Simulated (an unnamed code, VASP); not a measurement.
## One calculation of MgSe, two programs

File INCAR:

```
SYSTEM = MgSe
PREC = Accurate
ENCUT = 600
EDIFF = 1E-6
ISMEAR = -1
SIGMA = 0.02
LREAL = .FALSE.
LASPH = .TRUE.
NELM = 120
ALGO = Normal
ISIF = 2
LWAVE = .FALSE.
LCHARG = .TRUE.
GGA = PE
LELF = .TRUE.
LVHAR = .TRUE.
NBANDS = 11
GGA_COMPAT = .FALSE.
```

File KPOINTS:

```
Automatic mesh
0
G
  8 8 8
  0 0 0
```

Contents of POSCAR:

```
MgSe
1.0
    0.0000000000      2.9735414851      2.9735414851
    2.9735414851      0.0000000000      2.9735414851
    2.9735414851      2.9735414851      0.0000000000
Mg Se
1 1
Direct
    0.0000000000      0.0000000000      0.0000000000
    0.2500000000      0.2500000000      0.2500000000
```

Input for the unnamed code:

```yaml
crystal:
  lattice:
    - [0.0, 2.9735414851, 2.9735414851]
    - [2.9735414851, 0.0, 2.9735414851]
    - [2.9735414851, 2.9735414851, 0.0]
  atoms:
    - { symbol: Mg, position: [0.0, 0.0, 0.0] }
    - { symbol: Se, position: [0.25, 0.25, 0.25] }
kpoints:
  mp_grid: { grid: [8, 8, 8] }
  band_path:
    path:
      - [0.0, 0.0, 0.0]
      - [-0.5, -0.5, 0.0]
      - [-0.375, -0.375, 0.25]
      - [-0.375, 0.0, 0.375]
      - [0.0, 0.0, 0.5]
      - [-0.5, -0.25, 0.25]
    npoints: 1
hamiltonian:
  xc: pbe
scf:
  occupations: { method: fermi_dirac, width: 0.02 }
  n_extra_bands: 4
output:
  forces: true
  stress: true
  eigenvalues: true
```

Alike in both runs: task single point; functional PBE; k mesh 8 × 8 × 8; occupations fermi-dirac, width 0.02 eV; no spin polarisation.

```csv
,VASP,unnamed code
version,VASP 6.6.1,unnamed code
potentials or method,"VASP PAW PBE potentials, release 64 (Mg, Se)","plane waves, PAW"
plane-wave cutoff (eV),600,420
valence electrons in the cell,8,26
```

|  | VASP | unnamed code | unnamed code less VASP |
| --- | --- | --- | --- |
| gap on the k mesh at the Fermi level (eV) | 2.64 | 2.65 | +0.007 |
| pressure (GPa) | 1.1 | 1.1 | +0.05 |

VASP's potentials hold 8 valence electrons a cell and the unnamed code's 26, so a difference there can come from the potentials and not from the codes.

Time and hardware:

- unnamed code: 1.2 s of wall time on 4 threads of an Arm Neoverse V1, started by `dft run input.yaml --threads 4 --pin off --max-ram 4608MiB --backend cpu --events-out ev --progress --plain --runs-dir out`.

Each run was timed once on a shared host, so it is rough. A time includes anything else that the run computed. The unnamed code was a development build.
